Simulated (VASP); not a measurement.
# GaF (Pm-3m) in VASP: further runs

The runs below take GaF through single point, with PBE-based screened hybrid with 25 % exact exchange, PBEsol-based screened hybrid with 25 % exact exchange, r2SCAN0, r2SCAN50.

Everything below comes from runs of VASP 6.6.1. Logs are shortened: lines on timing, memory, paths and dates and some standing lists are left out, and cuts for length are marked.

## Step 1: The cell of the first run

Symmetry: Pm-3m, No. 221, cubic system. The conventional cell has a = 3.166 Å, b = 3.166 Å, c = 3.166 Å, α = 90.00°, β = 90.00°, γ = 90.00°. Ga (site symmetry m-3m) has 8 F at 2.74 Å and 6 Ga at 3.17 Å within 3.6 Å. Within 3.6 Å of F (site symmetry m-3m) lie 8 Ga at 2.74 Å and 6 F at 3.17 Å.

## Step 2: Single point, PBE-based screened hybrid with 25 % exact exchange

POSCAR reads:

```
GaF
1.0
    3.1659200000      0.0000000000      0.0000000000
    0.0000000000      3.1659200000      0.0000000000
    0.0000000000      0.0000000000      3.1659200000
Ga F
1 1
Direct
    0.0000000000      0.0000000000      0.0000000000
    0.5000000000      0.5000000000      0.5000000000
```

INCAR.step1 reads:

```
SYSTEM = GaF
ALGO = Normal ; EDIFF = 1E-5
ENCUT = 520 ; GGA = PE
ISIF = 2 ; ISMEAR = -1
LASPH = .TRUE. ; LCHARG = .FALSE.
LREAL = .FALSE. ; LWAVE = .TRUE.
NBANDS = 17 ; NELM = 60
PREC = Accurate ; SIGMA = 0.05
```

INCAR.step2 reads:

```
SYSTEM = GaF
AEXX = 0.25 ; ALGO = Normal
EDIFF = 1E-6 ; ENCUT = 520
GGA = PE ; HFSCREEN = 0.3
ISIF = 2 ; ISMEAR = -1
ISTART = 1 ; LASPH = .TRUE.
LCHARG = .FALSE. ; LHFCALC = .TRUE.
LREAL = .FALSE. ; LWAVE = .FALSE.
NBANDS = 17 ; NELM = 60
PREC = Accurate ; PRECFOCK = Normal
SIGMA = 0.05
```

KPOINTS reads:

```
k-points
0
G
  4 4 4
  0 0 0
```

Potentials or basis: VASP PAW PBE potentials, release 64 (Ga_d, F).

Launch:

```
> cat potpaw_PBE.64/Ga_d/POTCAR potpaw_PBE.64/F/POTCAR > POTCAR
> cp INCAR.step1 INCAR
> mpirun -np 1 vasp_std > vasp.out
> cp INCAR.step2 INCAR
> mpirun -np 1 vasp_std > vasp.out
```

OUTCAR:

```text
SYSTEM = GaF
   AEXX = 0.25
   EDIFF = 1E-6
   ENCUT = 520
   GGA = PE
   HFSCREEN = 0.3
   ISIF = 2
   ISMEAR = -1
   ISTART = 1
   LASPH = .TRUE.
   LHFCALC = .TRUE.
   LREAL = .FALSE.
   NELM = 60
   PREC = Accurate
   PRECFOCK = Normal

 ion  position               nearest neighbor table
   1  0.000  0.000  0.000-
   2  0.500  0.500  0.500-

  LATTYP: Found a simple cubic cell.
 ALAT       =     3.1659200000

  Lattice vectors:

 A1 = (   3.1659200000,   0.0000000000,   0.0000000000)
 A2 = (   0.0000000000,   3.1659200000,   0.0000000000)
 A3 = (   0.0000000000,   0.0000000000,   3.1659200000)

Analysis of symmetry for initial positions (statically):
=====================================================================
 Subroutine PRICEL returns:
 Original cell was already a primitive cell.

 Routine SETGRP: Setting up the symmetry group for a
 simple cubic supercell.

 Subroutine GETGRP returns: Found 48 space group operations
 (whereof 48 operations were pure point group operations)
 out of a pool of 48 trial point group operations.

The static configuration has the point symmetry O_h .

Analysis of symmetry for dynamics (positions and initial velocities):
=====================================================================
 Subroutine PRICEL returns:
 Original cell was already a primitive cell.

 Routine SETGRP: Setting up the symmetry group for a
 simple cubic supercell.

 Subroutine GETGRP returns: Found 48 space group operations
 (whereof 48 operations were pure point group operations)
 out of a pool of 48 trial point group operations.

The dynamic configuration has the point symmetry O_h .

 Subroutine INISYM returns: Found 48 space group operations
 (whereof 48 operations are pure point group operations),
 and found     1 'primitive' translations

----------------------------------------------------------------------------------------

                                     Primitive cell

  volume of cell :      31.7322

  direct lattice vectors                    reciprocal lattice vectors
     3.165920000  0.000000000  0.000000000     0.315863951  0.000000000  0.000000000
     0.000000000  3.165920000  0.000000000     0.000000000  0.315863951  0.000000000
     0.000000000  0.000000000  3.165920000     0.000000000  0.000000000  0.315863951

  length of vectors
     3.165920000  3.165920000  3.165920000     0.315863951  0.315863951  0.315863951

  position of ions in fractional coordinates (direct lattice)
     0.000000000  0.000000000  0.000000000
     0.500000000  0.500000000  0.500000000

  ion indices of the primitive-cell ions
   primitive index   ion index
                 1           1
                 2           2

----------------------------------------------------------------------------------------

 KPOINTS: k-points

Automatic generation of k-mesh.
 Grid dimensions read from file:
 generate k-points for:    4    4    4

 Generating k-lattice:

  Cartesian coordinates                     Fractional coordinates (reciprocal lattice)
     0.078965988  0.000000000  0.000000000     0.250000000  0.000000000  0.000000000
     0.000000000  0.078965988  0.000000000     0.000000000  0.250000000  0.000000000
     0.000000000  0.000000000  0.078965988     0.000000000  0.000000000  0.250000000

  Length of vectors
     0.078965988  0.078965988  0.078965988

  Shift w.r.t. Gamma in fractional coordinates (k-lattice)
     0.000000000  0.000000000  0.000000000

 Subroutine IBZKPT returns following result:
 ===========================================

 Found     10 irreducible k-points:

 Following reciprocal coordinates:
            Coordinates               Weight
  0.000000  0.000000  0.000000      1.000000
  0.250000  0.000000  0.000000      6.000000
  0.500000  0.000000  0.000000      3.000000
  0.250000  0.250000  0.000000     12.000000
  0.500000  0.250000  0.000000     12.000000
  0.500000  0.500000  0.000000      3.000000
  0.250000  0.250000  0.250000      8.000000
  0.500000  0.250000  0.250000     12.000000
  0.500000  0.500000  0.250000      6.000000
  0.500000  0.500000  0.500000      1.000000
   k-points           NKPTS =     10   k-points in BZ     NKDIM =     64   number of bands    NBANDS=     17
   number of dos      NEDOS =    301   number of ions     NIONS =      2
   total plane-waves  NPLWV =  13824
   dimension x,y,z NGX =    24 NGY =   24 NGZ =   24
   dimension x,y,z NGXF=    48 NGYF=   48 NGZF=   48
   ions per type =               1   1
   NGX,Y,Z   is equivalent  to a cutoff of  12.60, 12.60, 12.60 a.u.
   NGXF,Y,Z  is equivalent  to a cutoff of  25.21, 25.21, 25.21 a.u.
 SYSTEM =  GaF
   PREC   = accura    normal or accurate (medium, high low for compatibility)
   ISTART =      1    job   : 0-new  1-cont  2-samecut
   ICHARG =      0    charge: 1-file 2-atom 10-const
   ISPIN  =      1    spin polarized calculation?
   LNONCOLLINEAR =      F non collinear calculations
   LSORBIT =      F    spin-orbit coupling
   LASPH  =      T    aspherical Exc in radial PAW
   ENCUT  =  520.0 eV  38.22 Ry    6.18 a.u.   5.89  5.89  5.89*2*pi/ulx,y,z
   NELM   =     60;   NELMIN=  2; NELMDL=  0     # of ELM steps
   EDIFF  = 0.1E-05   stopping-criterion for ELM
   LREAL  =      F    real-space projection
   EDIFFG = 0.1E-04   stopping-criterion for IOM
   NSW    =      0    number of steps for IOM
   IBRION =     -1    ionic relax: 0-MD 1-quasi-New 2-CG
   NFREE  =      0    steps in history (QN), initial steepest desc. (CG)
   ISIF   =      2    stress and relaxation
   ISYM   =      3    0-nonsym 1-usesym 2-fastsym
   POTIM  = 0.5000    time-step for ionic-motion
   TEBEG  =    0.0;   TEEND  =   0.0 temperature during run
   PSTRESS=    0.0 pullay stress
   NELECT =      20.0000    total number of electrons
   NUPDOWN=      -1.0000    fix difference up-down
   EMIN   =  10.00;   EMAX   =-10.00  energy-range for DOS
   EFERMI =   0.00;   METHOD = LEGACY
   ISMEAR =    -1;   SIGMA  =   0.05  broadening in eV -4-tet -1-fermi 0-gaus
   EFERMI_NEDOS =   21; number of points for ismear=-14 and -15
   IALGO  =     38    algorithm
   IMIX   =      1    mixing-type and parameters
     AMIX     =   0.40;   BMIX     =  1.00
     AMIX_MAG =   1.60;   BMIX_MAG =  1.00
  volume/ion in A,a.u.               =      15.87       107.07
  Fermi-wavevector in a.u.,A,eV,Ry     =   1.403627  2.652469 26.805754  1.970167
  Thomas-Fermi vector in A             =   2.526269
   LORBIT       =      0    0 simple, 1 ext, 2 COOP (PROOUT), +10 PAW based schemes
   GGA     = PE    functional components
   LHFCALC =     T    Hartree Fock is set to
   PRECFOCK=normal    Normal, Fast or Accurate (Low or Medium for compatibility)
   ENCUT4O =  -1.0   cutoff for four orbital integrals eV
   NKREDX  =     1    reduce k-point grid by
   NKREDY  =     1    reduce k-point grid by
   NKREDZ  =     1    reduce k-point grid by
   AEXX    =    0.2500 exact exchange contribution
   HFSCREEN=    0.3000 screening length (either q_TF or 0.3 A-1)
   HFSCREENC=   0.3000 screening length for correlation (either q_TF or 0.3 A-1)
   ENCUTFOCK=  -1.0 apply spherical cutoff to Coloumb kernel
   IVDW    =     0    specifies the selected vdW correction
   LEPSILON=     F    determine dielectric tensor
   LRPA    =     F    only Hartree local field effects (RPA)
 non-spin polarized calculation
  energy-cutoff  :      520.00
  volume of cell :       31.73
 maximum number of plane-waves:       872
 NGX is ok and might be reduce to    24

 number of electron      19.9999980 magnetization

 Free energy of the ion-electron system (eV)
  ---------------------------------------------------
  ext. energy  EPLUGINS =         0.00000000
  ---------------------------------------------------
  free energy    TOTEN  =        -8.91824302 eV

  energy without entropy =       -8.91812388  energy(sigma->0) =       -8.91818345

 E-fermi :   2.7812     XC(G=0):  -8.4342

 val. band max:        2.5229248264   @ k =   0.5000   0.5000   0.5000
 cond. band min:       3.0946574423   @ k =   0.5000   0.0000   0.0000
 fundamental gap:      0.5717326159
 Fermi energy:         2.7812308971

 k-point     1 :       0.0000    0.0000    0.0000
  band No.  band energies     occupation
      1     -22.4837      2.00000
      2     -14.5202      2.00000
      3     -14.5202      2.00000
      4     -14.3707      2.00000
      5     -14.3707      2.00000
      6     -14.3707      2.00000
[... 9 lines left out ...]
     16      20.2647      0.00000
     17      26.2149      0.00000

 k-point     2 :       0.2500    0.0000    0.0000
  band No.  band energies     occupation
      1     -22.4090      2.00000
      2     -14.5161      2.00000
      3     -14.4635      2.00000
      4     -14.3931      2.00000
      5     -14.3931      2.00000
      6     -14.3689      2.00000
[... 9 lines left out ...]
     16      21.0795      0.00000
     17      22.4642      0.00000

 k-point     3 :       0.5000    0.0000    0.0000
  band No.  band energies     occupation
      1     -22.3324      2.00000
      2     -14.5120      2.00000
      3     -14.4153      2.00000
      4     -14.4153      2.00000
      5     -14.4086      2.00000
      6     -14.3672      2.00000
[... 9 lines left out ...]
     16      19.8601      0.00000
     17      21.0051      0.00000

 k-point     4 :       0.2500    0.2500    0.0000
  band No.  band energies     occupation
      1     -22.3450      2.00000
      2     -14.4874      2.00000
      3     -14.4279      2.00000
      4     -14.4083      2.00000
      5     -14.3915      2.00000
      6     -14.3878      2.00000
[... 9 lines left out ...]
     16      20.5848      0.00000
     17      21.3436      0.00000

 k-point     5 :       0.5000    0.2500    0.0000
  band No.  band energies     occupation
      1     -22.2794      2.00000
      2     -14.4770      2.00000
      3     -14.4232      2.00000
      4     -14.4102      2.00000
      5     -14.3862      2.00000
      6     -14.3751      2.00000
[... 9 lines left out ...]
     16      20.2517      0.00000
     17      20.8329      0.00000

 k-point     6 :       0.5000    0.5000    0.0000
  band No.  band energies     occupation
      1     -22.2258      2.00000
      2     -14.4576      2.00000
      3     -14.4304      2.00000
      4     -14.4051      2.00000
      5     -14.4051      2.00000
      6     -14.3267      2.00000
[... 9 lines left out ...]
     16      19.5880      0.00000
     17      19.5880      0.00000

 k-point     7 :       0.2500    0.2500    0.2500
  band No.  band energies     occupation
      1     -22.2859      2.00000
      2     -14.4265      2.00000
      3     -14.4265      2.00000
      4     -14.4134      2.00000
      5     -14.4134      2.00000
      6     -14.3999      2.00000
[... 9 lines left out ...]
     16      18.7720      0.00000
     17      22.0562      0.00000

 k-point     8 :       0.5000    0.2500    0.2500
  band No.  band energies     occupation
      1     -22.2260      2.00000
      2     -14.4425      2.00000
      3     -14.4212      2.00000
      4     -14.4183      2.00000
      5     -14.4128      2.00000
      6     -14.3623      2.00000
[... 9 lines left out ...]
     16      18.4082      0.00000
     17      23.4657      0.00000

 k-point     9 :       0.5000    0.5000    0.2500
  band No.  band energies     occupation
      1     -22.1721      2.00000
      2     -14.4501      2.00000
      3     -14.4383      2.00000
      4     -14.4383      2.00000
      5     -14.3908      2.00000
      6     -14.3255      2.00000
[... 9 lines left out ...]
     16      16.4772      0.00000
     17      25.8215      0.00000

 k-point    10 :       0.5000    0.5000    0.5000
  band No.  band energies     occupation
      1     -22.1171      2.00000
      2     -14.4708      2.00000
      3     -14.4708      2.00000
      4     -14.4708      2.00000
      5     -14.3244      2.00000
      6     -14.3244      2.00000
[... 9 lines left out ...]
     16      15.2039      0.00000
     17      23.8743      0.00000

------------------------ aborting loop because EDIFF is reached ----------------------------------------

  FORCE on cell =-STRESS in cart. coord.  units (eV):
  Direction    XX          YY          ZZ          XY          YZ          ZX
  --------------------------------------------------------------------------------------
  -------------------------------------------------------------------------------------
  Total        0.0443701      0.0443701      0.0443701      0.0000000      0.0000000     -0.0000000
  in kB        2.2402749      2.2402749      2.2402749      0.0000000      0.0000000     -0.0000000
  external PRESSURE =       2.2402749 kB  Pullay stress =       0.0000000 kB

 VOLUME and BASIS-vectors are now :
 -----------------------------------------------------------------------------
  energy-cutoff  :      520.00
  volume of cell :       31.73
      direct lattice vectors                 reciprocal lattice vectors
     3.165920000  0.000000000  0.000000000     0.315863951  0.000000000  0.000000000
     0.000000000  3.165920000  0.000000000     0.000000000  0.315863951  0.000000000
     0.000000000  0.000000000  3.165920000     0.000000000  0.000000000  0.315863951

 POSITION                                       TOTAL-FORCE (eV/Angst)
 -----------------------------------------------------------------------------------
      0.00000      0.00000      0.00000         0.000000      0.000000      0.000000
      1.58296      1.58296      1.58296         0.000000      0.000000      0.000000
 -----------------------------------------------------------------------------------
    total drift:                                0.000001      0.000000      0.000000

  FREE ENERGIE OF THE ION-ELECTRON SYSTEM (eV)
  ---------------------------------------------------
  free  energy   TOTEN  =        -8.9182430243 eV

  energy  without entropy=       -8.9181238782  energy(sigma->0) =       -8.91818345
```

It took 4.1 min on 1 thread of Intel Xeon Platinum 8488C (Sapphire Rapids), shared host; peak memory 0.25 GiB.

What came out:

| Quantity | Value |
| --- | --- |
| Free energy | -8.9182 eV |
| Pressure | 0.2 GPa |
| Band gap on the k mesh | 0.57 eV (least direct gap 1.89 eV) |

Levels at points of the mesh, in eV from the valence-band top:
```csv
k point,band 7,band 8,band 9,band 10,band 11,band 12,band 13,band 14
"(0.00, 0.00, 0.00)",-6.72,-4.64,-4.64,-4.64,9.10,9.10,9.10,10.25
"(0.50, 0.00, 0.00)",-7.92,-4.36,-4.36,-1.32,0.57,9.20,9.20,13.12
"(0.50, 0.50, 0.00)",-6.05,-6.05,-4.26,-2.92,3.80,3.80,9.67,11.25
"(0.50, 0.50, 0.50)",-5.25,-5.25,-5.25,0.00,2.69,2.69,2.69,12.68
```

Caveat: the k points lie up to 0.50 Å⁻¹ apart; the PAW data sets were made with another functional, which shifts forces and pressure a little.

## Step 3: Single point, PBE-based screened hybrid with 25 % exact exchange

This run uses another cell than the first one, of 15.94 Å³/atom.

POSCAR reads:

```
GaF
1.0
    3.1708501022      0.0000000000      0.0000000000
    0.0000000000      3.1708501022      0.0000000000
    0.0000000000      0.0000000000      3.1708501022
Ga F
1 1
Direct
    0.0000000000      0.0000000000      0.0000000000
    0.5000000000      0.5000000000      0.5000000000
```

INCAR.step1 reads:

```
SYSTEM = GaF
ALGO = Normal
EDIFF = 1E-5
ENCUT = 520
GGA = PE
ISIF = 2
ISMEAR = -1
LASPH = .True.
LCHARG = .False.
LREAL = .False.
LWAVE = .True.
NBANDS = 17
NELM = 80
PREC = Accurate
SIGMA = 0.05
```

INCAR.step2 reads:

```
SYSTEM = GaF
AEXX = 0.25
ALGO = Normal
EDIFF = 1E-6
ENCUT = 520
GGA = PE
HFSCREEN = 0.3
ISIF = 2
ISMEAR = -1
ISTART = 1
LASPH = .True.
LCHARG = .False.
LHFCALC = .True.
LREAL = .False.
LWAVE = .False.
NBANDS = 17
NELM = 80
PREC = Accurate
PRECFOCK = Normal
SIGMA = 0.05
```

KPOINTS reads:

```
k-points
0
Gamma
  4 4 4
  0 0 0
```

Potentials or basis: VASP PAW PBE potentials, release 64 (Ga_d, F).

Launch:

```
> cat potpaw_PBE.64/Ga_d/POTCAR potpaw_PBE.64/F/POTCAR > POTCAR
> cp INCAR.step1 INCAR
> mpirun -np 1 vasp_std > vasp.out
> cp INCAR.step2 INCAR
> mpirun -np 1 vasp_std > vasp.out
```

It took 4.2 min on 1 thread of Intel Xeon Platinum 8488C (Sapphire Rapids), shared host; peak memory 0.25 GiB.

Results (log left out):

```
Free energy            : -8.9184 eV
Pressure               : 0.0 GPa
Band gap on the k mesh : 0.61 eV (least direct gap 1.90 eV)
```

Levels at points of the mesh, in eV from the valence-band top:
```tsv
k point	band 8	band 9	band 10	band 11	band 12	band 13
(0.00, 0.00, 0.00)	-4.59	-4.59	-4.59	9.09	9.09	9.09
(0.50, 0.00, 0.00)	-4.31	-4.31	-1.30	0.61	9.20	9.20
(0.50, 0.50, 0.00)	-5.99	-4.21	-2.90	3.82	3.82	9.69
(0.50, 0.50, 0.50)	-5.19	-5.19	0.00	2.72	2.72	2.72
```

Caveat: the k points lie up to 0.50 Å⁻¹ apart; the PAW data sets were made with another functional, which shifts forces and pressure a little. A k mesh can miss the band edges.

(Continued in part 2 of 2.)
